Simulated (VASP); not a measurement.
# CeO2 (Fm-3m) in VASP: single point with PBEsol

Aim: the single point of CeO2 with PBEsol.

All numbers are computed with VASP 6.6.1; they aren't measurements. Logs are shortened: lines on timing, memory, paths and dates and some standing lists are left out, and cuts for length are marked.

**1. The cell of the first run**

Symmetry: Fm-3m, No. 225, cubic system. The conventional cell has a = 5.385 Å, b = 5.385 Å, c = 5.385 Å, α = 90.00°, β = 90.00°, γ = 90.00°. Within 3.1 Å of Ce (site symmetry m-3m) lie 8 O at 2.33 Å. Within 3.1 Å of O (site symmetry -43m) lie 4 Ce at 2.33 Å and 6 O at 2.69 Å.

**2. Single point, PBEsol (13.01 Å³/atom)**

Input file INCAR:

```
  ALGO = Normal
  EDIFF = 1E-6
  ENCUT = 600
  GGA = PS
  GGA_COMPAT = False
  ISIF = 2
  ISMEAR = 0
  LASPH = True
  LCHARG = False
  LMAXMIX = 6
  LREAL = False
  LWAVE = False
  NBANDS = 19
  NELM = 200
  PREC = Accurate
  SIGMA = 0.05
```

Input file KPOINTS:

```
k-points
0
Gamma
  10 10 10
```

Input file POSCAR:

```
CeO2
1.0
    0.0000000000      2.6923537808      2.6923537808
    2.6923537808      0.0000000000      2.6923537808
    2.6923537808      2.6923537808      0.0000000000
Ce O
1 2
Direct
    0.0000000000      0.0000000000      0.0000000000
    0.2500000000      0.2500000000      0.2500000000
    0.7500000000      0.7500000000      0.7500000000
```

Potentials or basis: VASP PAW PBE potentials, release 64 (Ce, O).

Run with:

```console
cat potpaw_PBE.64/Ce/POTCAR potpaw_PBE.64/O/POTCAR > POTCAR
mpirun -np 1 vasp_std > vasp.out
```

OUTCAR:

```text
EDIFF = 1E-6
   ENCUT = 600
   GGA = PS
   ISIF = 2
   ISMEAR = 0
   LASPH = True
   LREAL = False
   NELM = 200
   PREC = Accurate

 ion  position               nearest neighbor table
   1  0.000  0.000  0.000-   3 2.33   3 2.33   3 2.33   2 2.33   3 2.33   2 2.33   2 2.33   2 2.33

   2  0.250  0.250  0.250-   1 2.33   1 2.33   1 2.33   1 2.33
   3  0.750  0.750  0.750-   1 2.33   1 2.33   1 2.33   1 2.33

  LATTYP: Found a face centered cubic cell.
 ALAT       =     5.3847075616

  Lattice vectors:

 A1 = (   0.0000000000,   2.6923537808,   2.6923537808)
 A2 = (   2.6923537808,   0.0000000000,   2.6923537808)
 A3 = (   2.6923537808,   2.6923537808,   0.0000000000)

Analysis of symmetry for initial positions (statically):
=====================================================================
 Subroutine PRICEL returns:
 Original cell was already a primitive cell.

 Routine SETGRP: Setting up the symmetry group for a
 face centered cubic supercell.

 Subroutine GETGRP returns: Found 48 space group operations
 (whereof 48 operations were pure point group operations)
 out of a pool of 48 trial point group operations.

The static configuration has the point symmetry O_h .

Analysis of symmetry for dynamics (positions and initial velocities):
=====================================================================
 Subroutine PRICEL returns:
 Original cell was already a primitive cell.

 Routine SETGRP: Setting up the symmetry group for a
 face centered cubic supercell.

 Subroutine GETGRP returns: Found 48 space group operations
 (whereof 48 operations were pure point group operations)
 out of a pool of 48 trial point group operations.

The dynamic configuration has the point symmetry O_h .

 Subroutine INISYM returns: Found 48 space group operations
 (whereof 48 operations are pure point group operations),
 and found     1 'primitive' translations

----------------------------------------------------------------------------------------

                                     Primitive cell

  volume of cell :      39.0325

  direct lattice vectors                    reciprocal lattice vectors
     0.000000000  2.692353781  2.692353781    -0.185711107  0.185711107  0.185711107
     2.692353781  0.000000000  2.692353781     0.185711107 -0.185711107  0.185711107
     2.692353781  2.692353781  0.000000000     0.185711107  0.185711107 -0.185711107

  length of vectors
     3.807563232  3.807563232  3.807563232     0.321661072  0.321661072  0.321661072

  position of ions in fractional coordinates (direct lattice)
     0.000000000  0.000000000  0.000000000
     0.250000000  0.250000000  0.250000000
     0.750000000  0.750000000  0.750000000

  ion indices of the primitive-cell ions
   primitive index   ion index
                 1           1
                 2           2
                 3           3

----------------------------------------------------------------------------------------

 KPOINTS: k-points

Automatic generation of k-mesh.
 Grid dimensions read from file:
 generate k-points for:   10   10   10

 Generating k-lattice:

  Cartesian coordinates                     Fractional coordinates (reciprocal lattice)
    -0.018571111  0.018571111  0.018571111     0.100000000  0.000000000  0.000000000
     0.018571111 -0.018571111  0.018571111     0.000000000  0.100000000  0.000000000
     0.018571111  0.018571111 -0.018571111     0.000000000  0.000000000  0.100000000

  Length of vectors
     0.032166107  0.032166107  0.032166107

  Shift w.r.t. Gamma in fractional coordinates (k-lattice)
     0.000000000  0.000000000  0.000000000

 Subroutine IBZKPT returns following result:
 ===========================================

 Found     47 irreducible k-points:

 Following reciprocal coordinates:
            Coordinates               Weight
  0.000000  0.000000  0.000000      1.000000
  0.100000  0.000000  0.000000      8.000000
  0.200000  0.000000  0.000000      8.000000
  0.300000  0.000000  0.000000      8.000000
  0.400000  0.000000  0.000000      8.000000
  0.500000  0.000000  0.000000      4.000000
[... 16 lines left out ...]
  0.300000  0.300000  0.000000      6.000000
  0.400000  0.300000  0.000000     24.000000
 [... further k-points ...]
   k-points           NKPTS =     47   k-points in BZ     NKDIM =     47   number of bands    NBANDS=     19
   number of dos      NEDOS =    301   number of ions     NIONS =      3
   total plane-waves  NPLWV =  27000
   dimension x,y,z NGX =    30 NGY =   30 NGZ =   30
   dimension x,y,z NGXF=    60 NGYF=   60 NGZF=   60
   ions per type =               1   2
   NGX,Y,Z   is equivalent  to a cutoff of  13.10, 13.10, 13.10 a.u.
   NGXF,Y,Z  is equivalent  to a cutoff of  26.20, 26.20, 26.20 a.u.
 SYSTEM =  unknown system
   PREC   = accura    normal or accurate (medium, high low for compatibility)
   ISTART =      0    job   : 0-new  1-cont  2-samecut
   ICHARG =      2    charge: 1-file 2-atom 10-const
   ISPIN  =      1    spin polarized calculation?
   LNONCOLLINEAR =      F non collinear calculations
   LSORBIT =      F    spin-orbit coupling
   LASPH  =      T    aspherical Exc in radial PAW
   ENCUT  =  600.0 eV  44.10 Ry    6.64 a.u.   7.60  7.60  7.60*2*pi/ulx,y,z
   NELM   =    200;   NELMIN=  2; NELMDL= -5     # of ELM steps
   EDIFF  = 0.1E-05   stopping-criterion for ELM
   LREAL  =      F    real-space projection
[... 7 lines left out ...]
   TEBEG  =    0.0;   TEEND  =   0.0 temperature during run
   PSTRESS=    0.0 pullay stress
   NELECT =      24.0000    total number of electrons
   NUPDOWN=      -1.0000    fix difference up-down
   EMIN   =  10.00;   EMAX   =-10.00  energy-range for DOS
   EFERMI =   0.00;   METHOD = LEGACY
   ISMEAR =     0;   SIGMA  =   0.05  broadening in eV -4-tet -1-fermi 0-gaus
   EFERMI_NEDOS =   21; number of points for ismear=-14 and -15
   IALGO  =     38    algorithm
   IMIX   =      4    mixing-type and parameters
     AMIX     =   0.40;   BMIX     =  1.00
     AMIX_MAG =   1.60;   BMIX_MAG =  1.00
  volume/ion in A,a.u.               =      13.01        87.80
  Fermi-wavevector in a.u.,A,eV,Ry     =   1.392098  2.630684 26.367229  1.937937
  Thomas-Fermi vector in A             =   2.515873
   LORBIT       =      0    0 simple, 1 ext, 2 COOP (PROOUT), +10 PAW based schemes
   GGA     = PS    functional components
   LHFCALC =     F    Hartree Fock is set to
   AEXX    =    0.0000 exact exchange contribution
   IVDW    =     0    specifies the selected vdW correction
   LEPSILON=     F    determine dielectric tensor
   LRPA    =     F    only Hartree local field effects (RPA)
 non-spin polarized calculation
 Gauss-broadening in eV      SIGMA  =   0.05
  energy-cutoff  :      600.00
  volume of cell :       39.03
 maximum number of plane-waves:      1326
   NGX = 15   NGY = 15   NGZ = 15

 number of electron      23.9999995 magnetization

 Free energy of the ion-electron system (eV)
  ---------------------------------------------------
  ext. energy  EPLUGINS =         0.00000000
  ---------------------------------------------------
  free energy    TOTEN  =       -27.54708655 eV

  energy without entropy =      -27.54708655  energy(sigma->0) =      -27.54708655

 E-fermi :   5.6370     XC(G=0): -11.6744

 val. band max:        5.3466178776   @ k =  -0.3000   0.3000   0.0000
 cond. band min:       7.3604810777   @ k =   0.5000   0.0000   0.0000
 fundamental gap:      2.0138632001
 Fermi energy:         5.6370460667

 k-point     1 :       0.0000    0.0000    0.0000
  band No.  band energies     occupation
      1     -27.0247      2.00000
      2     -10.9299      2.00000
      3      -9.9566      2.00000
      4      -9.1487      2.00000
      5      -9.1487      2.00000
      6      -9.1487      2.00000
[... 11 lines left out ...]
     18       8.3945      0.00000
     19       8.3945      0.00000

 k-point     2 :       0.1000    0.0000    0.0000
  band No.  band energies     occupation
      1     -27.0034      2.00000
      2     -11.3184      2.00000
      3     -10.0398      2.00000
      4      -9.1753      2.00000
      5      -9.1753      2.00000
      6      -8.7520      2.00000
[... 11 lines left out ...]
     18       8.3272      0.00000
     19       8.3272      0.00000

 k-point     3 :       0.2000    0.0000    0.0000
  band No.  band energies     occupation
      1     -26.9469      2.00000
      2     -11.9980      2.00000
      3     -10.2743      2.00000
      4      -9.2434      2.00000
      5      -9.2434      2.00000
      6      -8.0098      2.00000
[... 11 lines left out ...]
     18       8.2207      0.00000
     19       8.2207      0.00000

 k-point     4 :       0.3000    0.0000    0.0000
  band No.  band energies     occupation
      1     -26.8755      2.00000
      2     -12.6097      2.00000
      3     -10.5396      2.00000
      4      -9.3247      2.00000
      5      -9.3247      2.00000
      6      -7.3027      2.00000
[... 11 lines left out ...]
     18       8.1851      0.00000
     19       8.1851      0.00000

 k-point     5 :       0.4000    0.0000    0.0000
  band No.  band energies     occupation
      1     -26.8164      2.00000
      2     -13.0235      2.00000
      3     -10.7340      2.00000
      4      -9.3884      2.00000
      5      -9.3884      2.00000
      6      -6.8022      2.00000
[... 11 lines left out ...]
     18       8.2122      0.00000
     19       8.2665      0.00000
[... 334 lines left out ...]
      2     -12.7684      2.00000
      3     -11.8001      2.00000
      4      -9.4163      2.00000
      5      -8.1930      2.00000
      6      -7.3082      2.00000
[... 11 lines left out ...]
     18       7.9837      0.00000
     19       8.3129      0.00000

 k-point    22 :      -0.2000    0.2000    0.0000
  band No.  band energies     occupation
      1     -26.8507      2.00000
      2     -12.5514      2.00000
      3     -11.3325      2.00000
      4      -9.3196      2.00000
      5      -8.4672      2.00000
      6      -7.5736      2.00000
[... 11 lines left out ...]
     18       8.0011      0.00000
     19       8.2040      0.00000

 k-point    23 :       0.3000    0.3000    0.0000
  band No.  band energies     occupation
      1     -26.8255      2.00000
      2     -12.9003      2.00000
      3     -10.5069      2.00000
      4      -9.5915      2.00000
      5      -9.5915      2.00000
      6      -6.7634      2.00000
[... 11 lines left out ...]
     18       8.0578      0.00000
     19       8.2230      0.00000

 k-point    24 :       0.4000    0.3000    0.0000
  band No.  band energies     occupation
      1     -26.7785      2.00000
      2     -13.1215      2.00000
      3     -10.9905      2.00000
      4      -9.6627      2.00000
      5      -9.2736      2.00000
      6      -6.4938      2.00000
[... 11 lines left out ...]
     18       8.0333      0.00000
     19       8.3559      0.00000

 [... further k-points ...]

------------------------ aborting loop because EDIFF is reached ----------------------------------------

  FORCE on cell =-STRESS in cart. coord.  units (eV):
  Direction    XX          YY          ZZ          XY          YZ          ZX
  --------------------------------------------------------------------------------------
  -------------------------------------------------------------------------------------
  Total        0.3338831      0.3338831      0.3338831      0.0000000      0.0000000      0.0000000
  in kB       13.7049888     13.7049888     13.7049888      0.0000000      0.0000000      0.0000000
  external PRESSURE =      13.7049888 kB  Pullay stress =       0.0000000 kB

 VOLUME and BASIS-vectors are now :
 -----------------------------------------------------------------------------
  energy-cutoff  :      600.00
  volume of cell :       39.03
      direct lattice vectors                 reciprocal lattice vectors
     0.000000000  2.692353781  2.692353781    -0.185711107  0.185711107  0.185711107
     2.692353781  0.000000000  2.692353781     0.185711107 -0.185711107  0.185711107
     2.692353781  2.692353781  0.000000000     0.185711107  0.185711107 -0.185711107

 POSITION                                       TOTAL-FORCE (eV/Angst)
 -----------------------------------------------------------------------------------
      0.00000      0.00000      0.00000         0.000000      0.000000      0.000000
      1.34618      1.34618      1.34618         0.000000     -0.000000     -0.000000
      4.03853      4.03853      4.03853        -0.000000      0.000000      0.000000
 -----------------------------------------------------------------------------------
    total drift:                                0.000000     -0.000000      0.000000

  FREE ENERGIE OF THE ION-ELECTRON SYSTEM (eV)
  ---------------------------------------------------
  free  energy   TOTEN  =       -27.5470865479 eV

  energy  without entropy=      -27.5470865479  energy(sigma->0) =      -27.54708655
```

It used 62 s of CPU time on 1 thread of Intel(R) Xeon(R) Processor (Emerald Rapids) (shared host).

What came out:

- Free energy: -27.5471 eV
- Pressure: 1.4 GPa
- Band gap on the k mesh: 2.01 eV (least direct gap 2.09 eV)

Levels at points of the mesh, in eV from the valence-band top:
```
           k point  band 9  band 10  band 11  band 12  band 13  band 14  band 15  band 16
(0.00, 0.00, 0.00)   -4.01    -0.64    -0.64    -0.64     2.35     2.35     2.35     2.64
(0.50, 0.00, 0.00)   -1.29    -1.24    -0.81    -0.81     2.01     2.21     2.21     2.36
(0.50, 0.50, 0.00)   -1.19    -0.83    -0.83    -0.64     2.04     2.17     2.17     2.35
```

Caveat: the PAW data sets were made with another functional, which shifts forces and pressure a little; spin-orbit coupling is left out, which moves the levels of the heavy elements.
